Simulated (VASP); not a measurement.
# Si4HO8: relaxation of the atoms with PBE

System: Si4HO8, a sheet with vacuum.

```
Si O H
1.0
    10.64000    0.00000    0.00000
    -2.66000    4.60726    0.00000
     0.00000    0.00000   18.00000
Si O H
8 16 2
Cartesian
  0.0000 3.0715 11.5700
  0.0000 3.0715 7.3800
  2.6600 1.5358 10.6200
  2.6600 1.5358 7.3800
  5.3200 3.0715 10.6200
  5.3200 3.0715 7.3800
  7.9800 1.5358 10.6200
  7.9800 1.5358 7.3800
  0.0000 3.0715 13.2000
  2.6600 1.5358 9.0000
  2.6600 0.0000 11.1100
  2.6600 0.0000 6.8900
  -1.3300 2.3036 11.1100
  -1.3300 2.3036 6.8900
  1.3300 2.3036 11.1100
  1.3300 2.3036 6.8900
  5.3200 3.0715 9.0000
  7.9800 1.5358 9.0000
  7.9800 0.0000 11.1100
  7.9800 0.0000 6.8900
  3.9900 2.3036 11.1100
  3.9900 2.3036 6.8900
  6.6500 2.3036 11.1100
  6.6500 2.3036 6.8900
  0.8633 3.3593 13.5357
  0.0000 3.0715 8.8500
```

```json
{
 "Program": "VASP 6.6.1",
 "Task": "relaxation of the atoms",
 "Functional": "PBE",
 "Potentials or basis": "VASP PAW PBE potentials, release 64 (Si, O, H)",
 "Cutoff": "520 eV",
 "k mesh": "2 × 4 × 1",
 "Occupations": "gaussian, width 0.01 eV",
 "Spin": "no spin polarisation",
 "Dipole correction": "no",
 "Further INCAR settings": "LREAL = Auto; ALGO = Normal; EDIFF = 1e-06; IBRION = 2; EDIFFG = -0.01; NSW = 100"
}
```

The energy gained by relaxing is 14.4 meV/atom, the ionic steps are 96 and the largest force after relaxing is 0.010 eV/Å. The band gap on the k mesh is 5.59 eV.

Forces in eV/Å, atoms in the order of the input:
```
Si  -0.001  0.000 -0.005
Si   0.003  0.002  0.001
Si  -0.004 -0.002 -0.002
Si  -0.001  0.000  0.003
Si  -0.002 -0.001 -0.003
Si  -0.005 -0.003  0.008
Si  -0.002 -0.001  0.004
Si   0.000  0.001 -0.002
O    0.002  0.001  0.002
O    0.003  0.002 -0.003
O    0.000 -0.001  0.001
O    0.000  0.003  0.002
O    0.003  0.002  0.000
O   -0.003 -0.002  0.001
O    0.001 -0.002  0.000
O    0.003 -0.002  0.001
O    0.001 -0.001 -0.008
O    0.000 -0.001 -0.002
O   -0.002 -0.002  0.000
O    0.001 -0.001 -0.001
O    0.005  0.002  0.003
O    0.004  0.003  0.000
O   -0.001 -0.001 -0.001
O    0.001  0.001 -0.001
H   -0.005  0.004  0.004
H   -0.003 -0.002 -0.002
```

Step by step:
```
step  energy change (eV)  largest force (eV/Å)  pressure (GPa)
   1              0.0000                1.0589            1.30
   4             -0.2156                1.1670            0.51
   7             -0.2842                0.3811           -0.05
  10             -0.3060                0.3074           -0.16
  13             -0.3252                0.2645           -0.24
  16             -0.3331                0.2385           -0.27
  19             -0.3454                0.2135           -0.30
  22             -0.3523                0.1268           -0.28
  25             -0.3577                0.2440           -0.27
  28             -0.3642                0.1037           -0.27
  31             -0.3672                0.1099           -0.29
  34             -0.3687                0.0664           -0.33
  37             -0.3699                0.0429           -0.34
  40             -0.3706                0.0614           -0.35
  43             -0.3716                0.0743           -0.36
  46             -0.3722                0.0655           -0.36
  49             -0.3726                0.0814           -0.36
  52             -0.3730                0.0433           -0.36
  55             -0.3732                0.0176           -0.36
  58             -0.3734                0.0201           -0.36
  61             -0.3735                0.0222           -0.37
  64             -0.3736                0.0162           -0.38
  67             -0.3737                0.0198           -0.39
  70             -0.3737                0.0227           -0.38
  73             -0.3738                0.0170           -0.38
  76             -0.3738                0.0214           -0.38
  79             -0.3739                0.0189           -0.37
  82             -0.3740                0.0189           -0.37
  85             -0.3740                0.0168           -0.38
  88             -0.3741                0.0154           -0.37
  91             -0.3741                0.0165           -0.38
  94             -0.3741                0.0162           -0.38
  96             -0.3742                0.0097           -0.37
```

Final structure:
```cif
data_structure
_symmetry_space_group_name_H-M 'P 1'
_symmetry_Int_Tables_number 1
_cell_length_a 10.6400
_cell_length_b 5.3200
_cell_length_c 18.0000
_cell_angle_alpha 90.000
_cell_angle_beta 90.000
_cell_angle_gamma 120.000
_cell_volume 882.38
loop_
_atom_site_label
_atom_site_type_symbol
_atom_site_fract_x
_atom_site_fract_y
_atom_site_fract_z
_atom_site_occupancy
Si1 Si 0.16744 0.66645 0.65052 1
Si2 Si 0.16776 0.66744 0.40595 1
Si3 Si 0.33053 0.32957 0.58892 1
Si4 Si 0.33282 0.33231 0.40792 1
Si5 Si 0.66665 0.66652 0.58912 1
Si6 Si 0.66757 0.66743 0.40916 1
Si7 Si 0.83674 0.33666 0.59010 1
Si8 Si 0.83627 0.33609 0.40915 1
O1 O 0.16164 0.65984 0.74122 1
O2 O 0.32628 0.32538 0.49851 1
O3 O 0.25030 0.99878 0.61933 1
O4 O 0.25176 0.00203 0.37569 1
O5 O 0.99974 0.50024 0.62314 1
O6 O 0.00039 0.50011 0.37552 1
O7 O 0.25054 0.50061 0.61925 1
O8 O 0.25165 0.50045 0.37584 1
O9 O 0.66732 0.66729 0.49920 1
O10 O 0.84412 0.34391 0.49968 1
O11 O 0.75012 0.00056 0.61902 1
O12 O 0.75087 0.00152 0.37978 1
O13 O 0.49888 0.49849 0.61803 1
O14 O 0.50077 0.50052 0.37960 1
O15 O 0.75004 0.49930 0.61901 1
O16 O 0.75095 0.50007 0.37980 1
H1 H 0.25132 0.72667 0.76845 1
H2 H 0.16763 0.66754 0.48785 1
```

Levels at points of the mesh, in eV from the valence-band top:
| k point | band 63 | band 64 | band 65 | band 66 | band 67 | band 68 |
| --- | --- | --- | --- | --- | --- | --- |
| (0.00, 0.00, 0.00) | -0.12 | -0.07 | 0.00 | 5.59 | 6.31 | 6.99 |
| (0.50, 0.00, 0.00) | -0.38 | -0.29 | -0.11 | 5.97 | 6.21 | 6.87 |
| (0.00, 0.50, 0.00) | -0.45 | -0.38 | -0.33 | 6.97 | 7.15 | 7.30 |
| (0.50, 0.50, 0.00) | -0.50 | -0.38 | -0.33 | 6.82 | 7.03 | 7.55 |

Run time: 76 min on 4 MPI ranks on AMD EPYC 9R45 96-Core Processor (Zen 5), on a shared host, peak memory 0.64 GiB a rank.
